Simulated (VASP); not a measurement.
# Pd in VASP: a series of runs, part 2 of 2

VASP 6.6.1. Earlier steps stand in the parts before.

### 4 Single point, LDA

INCAR reads:

```
PREC = Accurate ; ENCUT = 520
EDIFF = 1E-7 ; ISMEAR = 0
SIGMA = 0.1 ; LREAL = False
LASPH = True ; NELM = 80
ALGO = Fast ; ISIF = 2
LWAVE = False ; LCHARG = False
LDIPOL = True ; IDIPOL = 3
DIPOL = 0.5 0.5 0.500 ; GGA = CA
NBANDS = 33 ; ISYM = 0
```

KPOINTS reads:

```
Automatic mesh
0
Gamma
  15 15 1
  0.5 0.5 0
```

POSCAR reads:

```
Pd
1.0
    2.7146126376      0.0000000000      0.0000000000
   -1.3573063188      2.3509235056      0.0000000000
    0.0000000000      0.0000000000     23.8658877487
Pd
5
Direct
    0.6679083433      0.3320916567      0.3144828838
    0.3340486425      0.6659513575      0.4075682171
    0.0000000006     -0.0000000006      0.5000000004
    0.6659513565      0.3340486435      0.5924317816
    0.3320916571      0.6679083429      0.6855171170
```

Potentials or basis: VASP PAW LDA potentials, release 64 (Pd).

Started as:

```
$ cat potpaw_LDA.64/Pd/POTCAR > POTCAR
$ mpirun -np 1 vasp_std > vasp.out
```

OUTCAR:

```text
PREC = Accurate
   ENCUT = 520
   EDIFF = 1E-7
   ISMEAR = 0
   LREAL = False
   LASPH = True
   NELM = 80
   ISIF = 2
   GGA = CA
   ISYM = 0

 ion  position               nearest neighbor table
   1  0.668  0.332  0.314-   2 2.72   2 2.72   2 2.72
   2  0.334  0.666  0.408-   3 2.71   3 2.71   3 2.71   1 2.72   1 2.72   1 2.72
   3  0.000  1.000  0.500-   4 2.71   4 2.71   2 2.71   2 2.71   4 2.71   2 2.71
   4  0.666  0.334  0.592-   3 2.71   3 2.71   3 2.71   5 2.72   5 2.72   5 2.72
   5  0.332  0.668  0.686-   4 2.72   4 2.72   4 2.72

IMPORTANT INFORMATION: All symmetrisations will be switched off!
NOSYMM: (Re-)initialisation of all symmetry stuff for point group C_1.

----------------------------------------------------------------------------------------

                                     Primitive cell

  volume of cell :     152.3084

  direct lattice vectors                    reciprocal lattice vectors
     2.714612638  0.000000000  0.000000000     0.368376683  0.212682377  0.000000000
    -1.357306319  2.350923506  0.000000000     0.000000000  0.425364755  0.000000000
     0.000000000  0.000000000 23.865887749     0.000000000  0.000000000  0.041900809

  length of vectors
     2.714612638  2.714612638 23.865887749     0.425364755  0.425364755  0.041900809

  position of ions in fractional coordinates (direct lattice)
     0.667908343  0.332091657  0.314482884
     0.334048643  0.665951357  0.407568217
     0.000000001  0.999999999  0.500000000
     0.665951357  0.334048643  0.592431782
     0.332091657  0.667908343  0.685517117

  ion indices of the primitive-cell ions
   primitive index   ion index
                 1           1
                 2           2
                 3           3
                 4           4
                 5           5

----------------------------------------------------------------------------------------

 KPOINTS: Automatic mesh

Automatic generation of k-mesh.
 Grid dimensions read from file:
 generate k-points for:   15   15    1

 Generating k-lattice:

  Cartesian coordinates                     Fractional coordinates (reciprocal lattice)
[... 91 lines left out ...]
 non-spin polarized calculation
 RMM-DIIS sequential band-by-band and
 Gauss-broadening in eV      SIGMA  =   0.10
  energy-cutoff  :      520.00
  volume of cell :      152.31
 maximum number of plane-waves:      4141
   NGX = 11   NGY = 11   NGZ = 89

 dipolmoment           0.000000      0.000000     -0.000002 electrons x Angstroem

 number of electron      49.9999998 magnetization

 dipolmoment           0.000000      0.000000      0.000000 electrons x Angstroem

 Free energy of the ion-electron system (eV)
  ---------------------------------------------------
  ext. energy  EPLUGINS =         0.00000000
  ---------------------------------------------------
  free energy    TOTEN  =       -31.00660363 eV

  energy without entropy =      -30.94253462  energy(sigma->0) =      -30.97456912

 E-fermi :   1.7738     XC(G=0):  -7.1613

 val. band max:        1.7720280928   @ k =   0.1667   0.2333   0.0000
 cond. band min:       1.7753719166   @ k =  -0.2333   0.4000   0.0000
 fundamental gap:      0.0033438238
 Fermi energy:         1.7737911961

 k-point     1 :       0.0333    0.0333    0.0000
  band No.  band energies     occupation
      1      -5.3688      2.00000
      2      -4.4926      2.00000
      3      -3.8364      2.00000
      4      -3.5106      2.00000
      5      -3.4389      2.00000
      6      -1.4409      2.00000
[... 853 lines left out ...]
     32       9.6950      0.00000
     33      10.4629      0.00000

 [... further k-points ...]

------------------------ aborting loop because EDIFF is reached ----------------------------------------

 vacuum level on the upper side and lower side of the slab       (xc-potential included)        -0.080        -0.079

  FORCE on cell =-STRESS in cart. coord.  units (eV):
  Direction    XX          YY          ZZ          XY          YZ          ZX
  --------------------------------------------------------------------------------------
  -------------------------------------------------------------------------------------
  Total       -2.5160848     -2.5066802      0.0556397      0.0081445     -0.0080133      0.0138792
  in kB      -26.4674373    -26.3685082      0.5852908      0.0856747     -0.0842944      0.1459993
  external PRESSURE =     -17.4168849 kB  Pullay stress =       0.0000000 kB

 VOLUME and BASIS-vectors are now :
 -----------------------------------------------------------------------------
  energy-cutoff  :      520.00
  volume of cell :      152.31
      direct lattice vectors                 reciprocal lattice vectors
     2.714612638  0.000000000  0.000000000     0.368376683  0.212682377  0.000000000
    -1.357306319  2.350923506  0.000000000     0.000000000  0.425364755  0.000000000
     0.000000000  0.000000000 23.865887749     0.000000000  0.000000000  0.041900809

 POSITION                                       TOTAL-FORCE (eV/Angst)
 -----------------------------------------------------------------------------------
      1.36236      0.78072      7.50541        -0.000989      0.000571     -0.007783
      0.00291      1.56560      9.72698        -0.001037      0.000599     -0.005272
     -1.35731      2.35092     11.93294        -0.000000      0.000000     -0.000007
      1.35439      0.78532     14.13891         0.001037     -0.000599      0.005301
     -0.00506      1.57020     16.36047         0.000989     -0.000571      0.007761
 -----------------------------------------------------------------------------------
    total drift:                               -0.000000      0.000000      0.000073

  FREE ENERGIE OF THE ION-ELECTRON SYSTEM (eV)
  ---------------------------------------------------
  free  energy   TOTEN  =       -31.0066036322 eV

  energy  without entropy=      -30.9425346164  energy(sigma->0) =      -30.97456912

 vacuum level on the upper side and lower side of the slab         7.360         7.361
```

Run time: 24 min. Hardware: 1 thread of Intel Xeon 6975P-C (Granite Rapids), shared host; peak memory 1.1 GiB.

Results:

```
Free energy            : -31.0066 eV
Largest force          : 0.008 eV/Å
Band gap on the k mesh : zero (bands 25 and 26 overlap by 1.11 eV)
```

Forces on the atoms (eV/Å):
```
Pd  -0.001  0.001 -0.008
Pd  -0.001  0.001 -0.005
Pd   0.000  0.000  0.000
Pd   0.001 -0.001  0.005
Pd   0.001 -0.001  0.008
```

### 5 Overview

```csv
cell,k mesh,gap on the mesh (eV),largest force (eV/Å)
"as given, atomic positions A",15 × 15 × 1,none,0.07
"as given, atomic positions B",15 × 15 × 1,none,0.01
"as given, atomic positions C","15 × 15 × 1, shifted",none,0.01
```

Alike in all rows: task single point; level LDA; potentials or basis VASP PAW LDA potentials, release 64 (Pd); no spin polarisation; cutoff (eV) 520; smearing gaussian 0.1 eV.

Absolute energies hang on the potentials; compare differences alone.
